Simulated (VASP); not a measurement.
# KGa4O10 (P4/mmm) in VASP: single point with PBE

Aim: the single point of KGa4O10 with PBE.

Everything below comes from runs of VASP 6.6.1. Logs are shortened: lines on timing, memory, paths and dates and some standing lists are left out, and cuts for length are marked.

## 1. The cell of the first run

The structure is tetragonal, space group P4/mmm (No. 123). The conventional cell has a = 8.482 Å, b = 8.482 Å, c = 3.514 Å, α = 90.00°, β = 90.00°, γ = 90.00°. Within 4.6 Å of K (site symmetry 4/mmm) lie 2 K at 3.51 Å and 24 O at 4.59 Å. Ga (site symmetry m2m) has 5 O at 1.76 Å within 2.3 Å. O (site symmetry m2m) has 2 Ga at 1.76 Å within 2.3 Å. O (site symmetry mmm) has 2 Ga at 1.76 Å within 2.3 Å. O (site symmetry m2m) has 2 Ga at 1.76 Å within 2.3 Å.

The cell was generated, and may not be a known phase.

## 2. Single point, PBE

Contents of INCAR:

```
ALGO = Normal
EDIFF = 1E-6
ENCUT = 520
GGA = PE
ISIF = 2
ISMEAR = 0
LASPH = T
LCHARG = F
LREAL = Auto
LWAVE = F
NBANDS = 74
NELM = 80
PREC = Accurate
SIGMA = 0.1
```

Contents of KPOINTS:

```
k-points
0
Gamma
  2 2 6
```

Contents of POSCAR:

```
KGa4O10
1.0
    8.4817883800      0.0000000000      0.0000000000
    0.0000000000      8.4817883800      0.0000000000
    0.0000000000      0.0000000000      3.5143654900
K Ga O
1 4 10
Direct
    0.0000000000      0.0000000000      0.5000000000
    0.2070418300      0.5000000000      0.0000000000
    0.7929581700      0.5000000000      0.0000000000
    0.5000000000      0.2070418300      0.0000000000
    0.5000000000      0.7929581700      0.0000000000
    0.2070418300      0.5000000000      0.5000000000
    0.0000000000      0.5000000000      0.0000000000
    0.3535209200      0.3535209200      0.0000000000
    0.3535209200      0.6464790800      0.0000000000
    0.7929581700      0.5000000000      0.5000000000
    0.6464790800      0.3535209200      0.0000000000
    0.6464790800      0.6464790800      0.0000000000
    0.5000000000      0.2070418300      0.5000000000
    0.5000000000      0.0000000000      0.0000000000
    0.5000000000      0.7929581700      0.5000000000
```

Potentials or basis: VASP PAW PBE potentials, release 64 (K_sv, Ga_d, O).

Launch:

```console
$ cat potpaw_PBE.64/K_sv/POTCAR potpaw_PBE.64/Ga_d/POTCAR potpaw_PBE.64/O/POTCAR > POTCAR
$ mpirun -np 1 vasp_std > vasp.out
```

OUTCAR:

```text
EDIFF = 1E-6
   ENCUT = 520
   GGA = PE
   ISIF = 2
   ISMEAR = 0
   LASPH = T
   LREAL = Auto
   NELM = 80
   PREC = Accurate

 ion  position               nearest neighbor table
   1  0.000  0.000  0.500-
   2  0.207  0.500  0.000-   7 1.76   8 1.76   9 1.76   6 1.76   6 1.76
   3  0.793  0.500  0.000-   7 1.76  11 1.76  12 1.76  10 1.76  10 1.76
   4  0.500  0.207  0.000-  14 1.76  11 1.76   8 1.76  13 1.76  13 1.76
   5  0.500  0.793  0.000-  14 1.76  12 1.76   9 1.76  15 1.76  15 1.76
   6  0.207  0.500  0.500-   2 1.76   2 1.76
   7  0.000  0.500  0.000-   2 1.76   3 1.76
   8  0.354  0.354  0.000-   2 1.76   4 1.76
   9  0.354  0.646  0.000-   2 1.76   5 1.76
  10  0.793  0.500  0.500-   3 1.76   3 1.76
  11  0.646  0.354  0.000-   3 1.76   4 1.76
  12  0.646  0.646  0.000-   3 1.76   5 1.76
  13  0.500  0.207  0.500-   4 1.76   4 1.76
  14  0.500  0.000  0.000-   4 1.76   5 1.76
  15  0.500  0.793  0.500-   5 1.76   5 1.76

  LATTYP: Found a simple tetragonal cell.
 ALAT       =     8.4817883800
 C/A-ratio  =     0.4143425104

  Lattice vectors:

 A1 = (   8.4817883800,   0.0000000000,   0.0000000000)
 A2 = (   0.0000000000,   8.4817883800,   0.0000000000)
 A3 = (   0.0000000000,   0.0000000000,   3.5143654900)

Analysis of symmetry for initial positions (statically):
=====================================================================
 Subroutine PRICEL returns:
 Original cell was already a primitive cell.

 Routine SETGRP: Setting up the symmetry group for a
 simple tetragonal supercell.

 Subroutine GETGRP returns: Found 16 space group operations
 (whereof 16 operations were pure point group operations)
 out of a pool of 16 trial point group operations.

The static configuration has the point symmetry D_4h.

Analysis of symmetry for dynamics (positions and initial velocities):
=====================================================================
 Subroutine PRICEL returns:
 Original cell was already a primitive cell.

 Routine SETGRP: Setting up the symmetry group for a
 simple tetragonal supercell.

 Subroutine GETGRP returns: Found 16 space group operations
 (whereof 16 operations were pure point group operations)
 out of a pool of 16 trial point group operations.

The dynamic configuration has the point symmetry D_4h.

 Subroutine INISYM returns: Found 16 space group operations
 (whereof 16 operations are pure point group operations),
 and found     1 'primitive' translations

----------------------------------------------------------------------------------------

                                     Primitive cell

  volume of cell :     252.8260

  direct lattice vectors                    reciprocal lattice vectors
     8.481788380  0.000000000  0.000000000     0.117899664  0.000000000  0.000000000
     0.000000000  8.481788380  0.000000000     0.000000000  0.117899664  0.000000000
     0.000000000  0.000000000  3.514365490     0.000000000  0.000000000  0.284546386

  length of vectors
     8.481788380  8.481788380  3.514365490     0.117899664  0.117899664  0.284546386

  position of ions in fractional coordinates (direct lattice)
     0.000000000  0.000000000  0.500000000
     0.207041830  0.500000000  0.000000000
     0.792958170  0.500000000  0.000000000
     0.500000000  0.207041830  0.000000000
     0.500000000  0.792958170  0.000000000
     0.207041830  0.500000000  0.500000000
     0.000000000  0.500000000  0.000000000
     0.353520920  0.353520920  0.000000000
     0.353520920  0.646479080  0.000000000
     0.792958170  0.500000000  0.500000000
     0.646479080  0.353520920  0.000000000
     0.646479080  0.646479080  0.000000000
     0.500000000  0.207041830  0.500000000
     0.500000000  0.000000000  0.000000000
     0.500000000  0.792958170  0.500000000

  ion indices of the primitive-cell ions
   primitive index   ion index
                 1           1
                 2           2
                 3           3
                 4           4
                 5           5
                 6           6
                 7           7
                 8           8
                 9           9
                10          10
                11          11
                12          12
                13          13
                14          14
                15          15

----------------------------------------------------------------------------------------

 KPOINTS: k-points

Automatic generation of k-mesh.
 Grid dimensions read from file:
 generate k-points for:    2    2    6

 Generating k-lattice:

  Cartesian coordinates                     Fractional coordinates (reciprocal lattice)
     0.058949832  0.000000000  0.000000000     0.500000000  0.000000000  0.000000000
     0.000000000  0.058949832  0.000000000     0.000000000  0.500000000  0.000000000
     0.000000000  0.000000000  0.047424398     0.000000000  0.000000000  0.166666667

  Length of vectors
     0.058949832  0.058949832  0.047424398

  Shift w.r.t. Gamma in fractional coordinates (k-lattice)
     0.000000000  0.000000000  0.000000000

 Subroutine IBZKPT returns following result:
 ===========================================

 Found     12 irreducible k-points:

 Following reciprocal coordinates:
            Coordinates               Weight
  0.000000  0.000000  0.000000      1.000000
  0.500000  0.000000  0.000000      2.000000
  0.500000  0.500000  0.000000      1.000000
  0.000000  0.000000  0.166667      2.000000
  0.500000  0.000000  0.166667      4.000000
  0.500000  0.500000  0.166667      2.000000
  0.000000  0.000000  0.333333      2.000000
  0.500000  0.000000  0.333333      4.000000
  0.500000  0.500000  0.333333      2.000000
  0.000000  0.000000  0.500000      1.000000
  0.500000  0.000000  0.500000      2.000000
  0.500000  0.500000  0.500000      1.000000
   k-points           NKPTS =     12   k-points in BZ     NKDIM =     12   number of bands    NBANDS=     74
   number of dos      NEDOS =    301   number of ions     NIONS =     15
   total plane-waves  NPLWV = 114688
   dimension x,y,z NGX =    64 NGY =   64 NGZ =   28
   dimension x,y,z NGXF=   128 NGYF=  128 NGZF=   56
   ions per type =               1   4  10
   NGX,Y,Z   is equivalent  to a cutoff of  12.54, 12.54, 13.25 a.u.
   NGXF,Y,Z  is equivalent  to a cutoff of  25.09, 25.09, 26.49 a.u.
 SYSTEM =  unknown system
   PREC   = accura    normal or accurate (medium, high low for compatibility)
   ISTART =      0    job   : 0-new  1-cont  2-samecut
   ICHARG =      2    charge: 1-file 2-atom 10-const
   ISPIN  =      1    spin polarized calculation?
   LNONCOLLINEAR =      F non collinear calculations
   LSORBIT =      F    spin-orbit coupling
   LASPH  =      T    aspherical Exc in radial PAW
   ENCUT  =  520.0 eV  38.22 Ry    6.18 a.u.  15.77 15.77  6.53*2*pi/ulx,y,z
   NELM   =     80;   NELMIN=  2; NELMDL= -5     # of ELM steps
   EDIFF  = 0.1E-05   stopping-criterion for ELM
   LREAL  =      T    real-space projection
   EDIFFG = 0.1E-04   stopping-criterion for IOM
   NSW    =      0    number of steps for IOM
   IBRION =     -1    ionic relax: 0-MD 1-quasi-New 2-CG
   NFREE  =      0    steps in history (QN), initial steepest desc. (CG)
   ISIF   =      2    stress and relaxation
   ISYM   =      2    0-nonsym 1-usesym 2-fastsym
   POTIM  = 0.5000    time-step for ionic-motion
   TEBEG  =    0.0;   TEEND  =   0.0 temperature during run
   PSTRESS=    0.0 pullay stress
   NELECT =     121.0000    total number of electrons
   NUPDOWN=      -1.0000    fix difference up-down
   EMIN   =  10.00;   EMAX   =-10.00  energy-range for DOS
   EFERMI =   0.00;   METHOD = LEGACY
   ISMEAR =     0;   SIGMA  =   0.10  broadening in eV -4-tet -1-fermi 0-gaus
   EFERMI_NEDOS =   21; number of points for ismear=-14 and -15
   IALGO  =     38    algorithm
   IMIX   =      4    mixing-type and parameters
     AMIX     =   0.40;   BMIX     =  1.00
     AMIX_MAG =   1.60;   BMIX_MAG =  1.00
  volume/ion in A,a.u.               =      16.86       113.74
  Fermi-wavevector in a.u.,A,eV,Ry     =   1.280548  2.419886 22.310893  1.639804
  Thomas-Fermi vector in A             =   2.412970
   LORBIT       =      0    0 simple, 1 ext, 2 COOP (PROOUT), +10 PAW based schemes
   GGA     = PE    functional components
   LHFCALC =     F    Hartree Fock is set to
   AEXX    =    0.0000 exact exchange contribution
   IVDW    =     0    specifies the selected vdW correction
   LEPSILON=     F    determine dielectric tensor
   LRPA    =     F    only Hartree local field effects (RPA)
 non-spin polarized calculation
 Gauss-broadening in eV      SIGMA  =   0.10
  energy-cutoff  :      520.00
  volume of cell :      252.83
 maximum number of plane-waves:      6876
 NGX is ok and might be reduce to    64
   NGX = 31   NGY = 31   NGZ = 13

 number of electron     120.9999994 magnetization

 Free energy of the ion-electron system (eV)
  ---------------------------------------------------
  ext. energy  EPLUGINS =         0.00000000
  ---------------------------------------------------
  free energy    TOTEN  =       -65.34673459 eV

  energy without entropy =      -65.24767247  energy(sigma->0) =      -65.29720353

 E-fermi :   0.2679     XC(G=0):  -8.1882

 val. band max:        0.2645790521   @ k =   0.5000   0.0000   0.1667
 cond. band min:       0.2727003787   @ k =   0.0000   0.0000   0.1667
 fundamental gap:      0.0081213266
 Fermi energy:         0.2678816721

 k-point     1 :       0.0000    0.0000    0.0000
  band No.  band energies     occupation
      1     -32.6217      2.00000
      2     -18.8343      2.00000
      3     -18.2910      2.00000
      4     -18.2208      2.00000
      5     -18.2208      2.00000
      6     -17.1822      2.00000
[... 64 lines left out ...]
     71       6.7496      0.00000
     72       6.7635      0.00000
[... 823 lines left out ...]
     71       7.4084      0.00000
     72       7.4084      0.00000
 [bands above 72 left out]

------------------------ aborting loop because EDIFF is reached ----------------------------------------

  FORCE on cell =-STRESS in cart. coord.  units (eV):
  Direction    XX          YY          ZZ          XY          YZ          ZX
  --------------------------------------------------------------------------------------
  -------------------------------------------------------------------------------------
  Total       31.1189228     31.1189228     51.6005441      0.0000000     -0.0000000      0.0000000
  in kB      197.2029227    197.2029227    326.9964763      0.0000000     -0.0000000      0.0000000
  external PRESSURE =     240.4674406 kB  Pullay stress =       0.0000000 kB

 VOLUME and BASIS-vectors are now :
 -----------------------------------------------------------------------------
  energy-cutoff  :      520.00
  volume of cell :      252.83
      direct lattice vectors                 reciprocal lattice vectors
     8.481788380  0.000000000  0.000000000     0.117899664  0.000000000  0.000000000
     0.000000000  8.481788380  0.000000000     0.000000000  0.117899664  0.000000000
     0.000000000  0.000000000  3.514365490     0.000000000  0.000000000  0.284546386

 POSITION                                       TOTAL-FORCE (eV/Angst)
 -----------------------------------------------------------------------------------
      0.00000      0.00000      1.75718        -0.000000      0.000000      0.000000
      1.75608      4.24089      0.00000        -0.767620     -0.000000      0.000000
      6.72570      4.24089      0.00000         0.767620     -0.000000      0.000000
      4.24089      1.75608      0.00000        -0.000000     -0.767620     -0.000000
      4.24089      6.72570      0.00000        -0.000000      0.767620      0.000000
      1.75608      4.24089      1.75718        -0.400903      0.000000      0.000000
      0.00000      4.24089      0.00000        -0.000000      0.000000      0.000000
      2.99849      2.99849      0.00000        -1.143537     -1.143537      0.000000
      2.99849      5.48330      0.00000        -1.143537      1.143537     -0.000000
      6.72570      4.24089      1.75718         0.400903     -0.000000     -0.000000
      5.48330      2.99849      0.00000         1.143537     -1.143537      0.000000
      5.48330      5.48330      0.00000         1.143537      1.143537      0.000000
      4.24089      1.75608      1.75718        -0.000000     -0.400903     -0.000000
      4.24089      0.00000      0.00000        -0.000000      0.000000      0.000000
      4.24089      6.72570      1.75718        -0.000000      0.400903      0.000000
 -----------------------------------------------------------------------------------
    total drift:                               -0.000000      0.000000      0.000000

  FREE ENERGIE OF THE ION-ELECTRON SYSTEM (eV)
  ---------------------------------------------------
  free  energy   TOTEN  =       -65.3467345905 eV

  energy  without entropy=      -65.2476724717  energy(sigma->0) =      -65.29720353
```

It took 12 min on 1 thread of Intel Xeon 8259CL, shared host; peak memory 0.43 GiB.

What came out:

```
Free energy            : -65.3467 eV
Pressure               : 24.0 GPa
Largest force          : 1.617 eV/Å
Band gap on the k mesh : zero (an odd number of electrons rules out a gap without spin polarisation)
```

Forces in eV/Å, atoms in the order of the input:
```
K    0.000  0.000  0.000
Ga  -0.768  0.000  0.000
Ga   0.768  0.000  0.000
Ga   0.000 -0.768  0.000
Ga   0.000  0.768  0.000
O   -0.401  0.000  0.000
O    0.000  0.000  0.000
O   -1.144 -1.144  0.000
O   -1.144  1.144  0.000
O    0.401  0.000  0.000
O    1.144 -1.144  0.000
O    1.144  1.144  0.000
O    0.000 -0.401  0.000
O    0.000  0.000  0.000
O    0.000  0.401  0.000
```

Stress tensor (GPa, compression positive):
```
19.72  0.00  0.00
 0.00 19.72  0.00
 0.00  0.00 32.70
```

Caveat: the k points lie up to 0.37 Å⁻¹ apart, too coarse for converged energies and pressures of a metal; an odd number of electrons without spin polarisation forces a metal; a magnetic or distorted state may lie lower.
